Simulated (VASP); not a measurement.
# WS2 (P4_2/nmc) in VASP: a series of runs

Runs on WS2. Level: r2SCAN. Tasks: single point.

Program: VASP 6.6.1. These are calculated values, not measurements. Logs are shortened: lines on timing, memory, paths and dates and some standing lists are left out, and cuts for length are marked.

## 1. The cell of the first run

Symmetry: P4_2/nmc, No. 137, tetragonal system. Conventional cell: a = 4.343 Å, b = 4.343 Å, c = 6.252 Å, α = 90.00°, β = 90.00°, γ = 90.00°. Within 3.3 Å of W (site symmetry -4m2) lie 8 S at 2.52 to 2.86 Å. Within 3.3 Å of S (site symmetry 2mm) lie 4 W at 2.52 to 2.86 Å and 6 S at 3.13 Å.

## 2. Single point, r2SCAN

POSCAR

```
WS2
1.0
    4.3426507908      0.0000000000      0.0000000000
    0.0000000000      4.3426507908      0.0000000000
    0.0000000000      0.0000000000      6.2517458201
W S
2 4
Direct
    0.0000000000      0.0000000000      0.0000000000
    0.5000000000      0.5000000000      0.5000000000
    0.0000000000      0.5000000000      0.2030000000
    0.0000000000      0.5000000000      0.7030000000
    0.5000000000      0.0000000000      0.2970000000
    0.5000000000      0.0000000000      0.7970000000
```

INCAR.step1

```
SYSTEM = WS2
ALGO = Normal
EDIFF = 1E-5
ENCUT = 550
GGA = PE
GGA_COMPAT = .FALSE.
ISMEAR = 0
LASPH = .TRUE.
LCHARG = .FALSE.
LREAL = .FALSE.
LWAVE = .TRUE.
NBANDS = 35
NELM = 120
PREC = Accurate
SIGMA = 0.1
```

INCAR.step2

```
SYSTEM = WS2
ALGO = Normal
EDIFF = 1E-6
ENCUT = 550
GGA_COMPAT = .FALSE.
ISIF = 2
ISMEAR = 0
ISTART = 1
LASPH = .TRUE.
LCHARG = .FALSE.
LMIXTAU = .TRUE.
LREAL = .FALSE.
LWAVE = .FALSE.
METAGGA = R2SCAN
NBANDS = 35
NELM = 120
PREC = Accurate
SIGMA = 0.1
```

KPOINTS

```
k-points
0
G
  4 4 4
  0 0 0
```

Potentials or basis: VASP PAW PBE potentials, release 64 (W_sv, S).

The run is started by

```sh
$ cat potpaw_PBE.64/W_sv/POTCAR potpaw_PBE.64/S/POTCAR > POTCAR
$ cp INCAR.step1 INCAR
$ mpirun -np 1 vasp_std > vasp.out
$ cp INCAR.step2 INCAR
$ mpirun -np 1 vasp_std > vasp.out
```

OUTCAR:

```text
SYSTEM = WS2
   EDIFF = 1E-6
   ENCUT = 550
   ISIF = 2
   ISMEAR = 0
   ISTART = 1
   LASPH = .TRUE.
   LREAL = .FALSE.
   METAGGA = R2SCAN
   NELM = 120
   PREC = Accurate

 ion  position               nearest neighbor table
   1  0.000  0.000  0.000-   3 2.52   6 2.52   3 2.52   6 2.52   5 2.86   4 2.86   5 2.86   4 2.86

   2  0.500  0.500  0.500-   4 2.52   5 2.52   5 2.52   4 2.52   3 2.86   6 2.86   3 2.86   6 2.86

   3  0.000  0.500  0.203-   1 2.52   1 2.52   2 2.86   2 2.86
   4  0.000  0.500  0.703-   2 2.52   2 2.52   1 2.86   1 2.86
   5  0.500  0.000  0.297-   2 2.52   2 2.52   1 2.86   1 2.86
   6  0.500  0.000  0.797-   1 2.52   1 2.52   2 2.86   2 2.86

  LATTYP: Found a simple tetragonal cell.
 ALAT       =     4.3426507908
 C/A-ratio  =     1.4396151386

  Lattice vectors:

 A1 = (   4.3426507908,   0.0000000000,   0.0000000000)
 A2 = (   0.0000000000,   4.3426507908,   0.0000000000)
 A3 = (   0.0000000000,   0.0000000000,   6.2517458201)

Analysis of symmetry for initial positions (statically):
=====================================================================
 Subroutine PRICEL returns:
 Original cell was already a primitive cell.

 Routine SETGRP: Setting up the symmetry group for a
 simple tetragonal supercell.

 Subroutine GETGRP returns: Found 16 space group operations
 (whereof  8 operations were pure point group operations)
 out of a pool of 16 trial point group operations.

The static configuration has the point symmetry D_2d.
 The point group associated with its full space group is D_4h.

Analysis of symmetry for dynamics (positions and initial velocities):
=====================================================================
 Subroutine PRICEL returns:
 Original cell was already a primitive cell.

 Routine SETGRP: Setting up the symmetry group for a
 simple tetragonal supercell.

 Subroutine GETGRP returns: Found 16 space group operations
 (whereof  8 operations were pure point group operations)
 out of a pool of 16 trial point group operations.

The dynamic configuration has the point symmetry D_2d.
 The point group associated with its full space group is D_4h.

 Subroutine INISYM returns: Found 16 space group operations
 (whereof  8 operations are pure point group operations),
 and found     1 'primitive' translations

----------------------------------------------------------------------------------------
[... 95 lines left out ...]
   LREAL  =      F    real-space projection
   EDIFFG = 0.1E-04   stopping-criterion for IOM
   NSW    =      0    number of steps for IOM
   IBRION =     -1    ionic relax: 0-MD 1-quasi-New 2-CG
   NFREE  =      0    steps in history (QN), initial steepest desc. (CG)
   ISIF   =      2    stress and relaxation
   ISYM   =      2    0-nonsym 1-usesym 2-fastsym
   POTIM  = 0.5000    time-step for ionic-motion
   TEBEG  =    0.0;   TEEND  =   0.0 temperature during run
   PSTRESS=    0.0 pullay stress
   NELECT =      52.0000    total number of electrons
   NUPDOWN=      -1.0000    fix difference up-down
   EMIN   =  10.00;   EMAX   =-10.00  energy-range for DOS
   EFERMI =   0.00;   METHOD = LEGACY
   ISMEAR =     0;   SIGMA  =   0.10  broadening in eV -4-tet -1-fermi 0-gaus
   EFERMI_NEDOS =   21; number of points for ismear=-14 and -15
   IALGO  =     38    algorithm
   IMIX   =      4    mixing-type and parameters
     AMIX     =   0.40;   BMIX     =  1.00
     AMIX_MAG =   1.60;   BMIX_MAG =  1.00
  volume/ion in A,a.u.               =      19.65       132.60
  Fermi-wavevector in a.u.,A,eV,Ry     =   1.246155  2.354892 21.128535  1.552904
  Thomas-Fermi vector in A             =   2.380346
   LORBIT       =      0    0 simple, 1 ext, 2 COOP (PROOUT), +10 PAW based schemes
   METAGGA = R2SCAN    functional components
   LHFCALC =     F    Hartree Fock is set to
   AEXX    =    0.0000 exact exchange contribution
   IVDW    =     0    specifies the selected vdW correction
   LEPSILON=     F    determine dielectric tensor
   LRPA    =     F    only Hartree local field effects (RPA)
 non-spin polarized calculation
 Gauss-broadening in eV      SIGMA  =   0.10
  energy-cutoff  :      550.00
  volume of cell :      117.90
 maximum number of plane-waves:      3484
 NGX is ok and might be reduce to    36

 number of electron      51.9999995 magnetization

 Free energy of the ion-electron system (eV)
  ---------------------------------------------------
  ext. energy  EPLUGINS =         0.00000000
  ---------------------------------------------------
  free energy    TOTEN  =      -134.27008104 eV

  energy without entropy =     -134.24192275  energy(sigma->0) =     -134.25600190

 E-fermi :   6.3705     XC(G=0): -11.2559

 val. band max:        6.3282883861   @ k =   0.2500   0.2500   0.2500
 cond. band min:       6.3922555490   @ k =   0.2500   0.0000   0.0000
 fundamental gap:      0.0639671629
 Fermi energy:         6.3705132865

 k-point     1 :       0.0000    0.0000    0.0000
  band No.  band energies     occupation
      1     -70.3734      2.00000
      2     -70.3733      2.00000
      3     -33.8794      2.00000
      4     -33.8794      2.00000
      5     -33.8750      2.00000
      6     -33.8750      2.00000
[... 673 lines left out ...]
     34       9.7987      0.00000
     35      12.3464      0.00000

------------------------ aborting loop because EDIFF is reached ----------------------------------------

  FORCE on cell =-STRESS in cart. coord.  units (eV):
  Direction    XX          YY          ZZ          XY          YZ          ZX
  --------------------------------------------------------------------------------------
  -------------------------------------------------------------------------------------
  Total      -13.2677216    -13.2677216     -9.4023894      0.0000000     -0.0000000      0.0000000
  in kB     -180.3000331   -180.3000331   -127.7725870      0.0000000     -0.0000000      0.0000000
  external PRESSURE =    -162.7908844 kB  Pullay stress =       0.0000000 kB

 VOLUME and BASIS-vectors are now :
 -----------------------------------------------------------------------------
  energy-cutoff  :      550.00
  volume of cell :      117.90
      direct lattice vectors                 reciprocal lattice vectors
     4.342650791  0.000000000  0.000000000     0.230274099  0.000000000  0.000000000
     0.000000000  4.342650791  0.000000000     0.000000000  0.230274099  0.000000000
     0.000000000  0.000000000  6.251745820     0.000000000  0.000000000  0.159955319

 POSITION                                       TOTAL-FORCE (eV/Angst)
 -----------------------------------------------------------------------------------
      0.00000      0.00000      0.00000         0.000000      0.000000     -0.000000
      2.17133      2.17133      3.12587        -0.000000     -0.000000     -0.000000
      0.00000      2.17133      1.26910        -0.000000     -0.000000     -0.631470
      0.00000      2.17133      4.39498         0.000000     -0.000000     -0.631470
      2.17133      0.00000      1.85677         0.000000      0.000000      0.631470
      2.17133      0.00000      4.98264        -0.000000     -0.000000      0.631470
 -----------------------------------------------------------------------------------
    total drift:                                0.000000      0.000000      0.000000

  FREE ENERGIE OF THE ION-ELECTRON SYSTEM (eV)
  ---------------------------------------------------
  free  energy   TOTEN  =      -134.2700810369 eV

  energy  without entropy=     -134.2419227544  energy(sigma->0) =     -134.25600190
```

OUTCAR.step1:

```text
SYSTEM = WS2
   EDIFF = 1E-5
   ENCUT = 550
   GGA = PE
   ISMEAR = 0
   LASPH = .TRUE.
   LREAL = .FALSE.
   NELM = 120
[... 915 lines left out ...]
      0.00000      2.17133      4.39498        -0.000000      0.000000     -0.404087
      2.17133      0.00000      1.85677        -0.000000      0.000000      0.404087
      2.17133      0.00000      4.98264        -0.000000     -0.000000      0.404087
 -----------------------------------------------------------------------------------
    total drift:                                0.000000      0.000000      0.000000

  FREE ENERGIE OF THE ION-ELECTRON SYSTEM (eV)
  ---------------------------------------------------
  free  energy   TOTEN  =       -41.8013179602 eV

  energy  without entropy=      -41.7724315150  energy(sigma->0) =      -41.78687474
```

Wall time 6 min (1 thread of Oxide Virtual Turin-like, shared host); peak memory 0.25 GiB.

What came out:

```yaml
Free_energy: -134.2701 eV
Pressure: -16.3 GPa
Largest_force: 0.631 eV/Å
Band_gap_on_the_k_mesh: zero (bands 26 and 27 overlap by 0.76 eV)
```

Forces on the atoms (eV/Å):
```
W    0.000  0.000  0.000
W    0.000  0.000  0.000
S    0.000  0.000 -0.631
S    0.000  0.000 -0.631
S    0.000  0.000  0.631
S    0.000  0.000  0.631
```

Stress tensor (GPa, compression positive):
```
-18.03   0.00   0.00
  0.00 -18.03   0.00
  0.00   0.00 -12.78
```

Levels at points of the mesh, in eV from the Fermi level:
| k point | band 22 | band 23 | band 24 | band 25 | band 26 | band 27 | band 28 | band 29 | band 30 | band 31 |
| --- | --- | --- | --- | --- | --- | --- | --- | --- | --- | --- |
| (0.00, 0.00, 0.00) | -1.24 | -0.96 | -0.92 | -0.92 | -0.91 | -0.12 | 1.30 | 1.75 | 2.45 | 2.45 |
| (0.50, 0.00, 0.00) | -2.71 | -1.63 | -1.63 | -0.34 | -0.34 | 0.39 | 0.39 | 1.36 | 1.36 | 2.82 |
| (0.50, 0.50, 0.00) | -2.49 | -2.45 | -2.45 | -0.11 | -0.11 | 1.41 | 1.41 | 1.42 | 1.42 | 2.18 |
| (0.00, 0.00, 0.50) | -2.68 | -0.86 | -0.86 | -0.55 | -0.55 | -0.18 | -0.18 | 1.77 | 1.77 | 3.56 |
| (0.50, 0.00, 0.50) | -3.23 | -2.79 | -2.79 | -0.47 | -0.47 | -0.28 | -0.28 | 1.24 | 1.24 | 3.55 |
| (0.50, 0.50, 0.50) | -3.14 | -1.34 | -1.34 | 0.48 | 0.48 | 0.54 | 0.54 | 1.53 | 1.53 | 1.53 |

Caveat: the k points lie up to 0.36 Å⁻¹ apart, too coarse for converged energies and pressures of a metal; the PAW data sets were made with another functional, which shifts forces and pressure a little; spin-orbit coupling is left out, which moves the levels of the heavy elements.

(Continued in part 2 of 2.)

The gap in the log of VASP goes by the Fermi energy; the results here count the filled bands.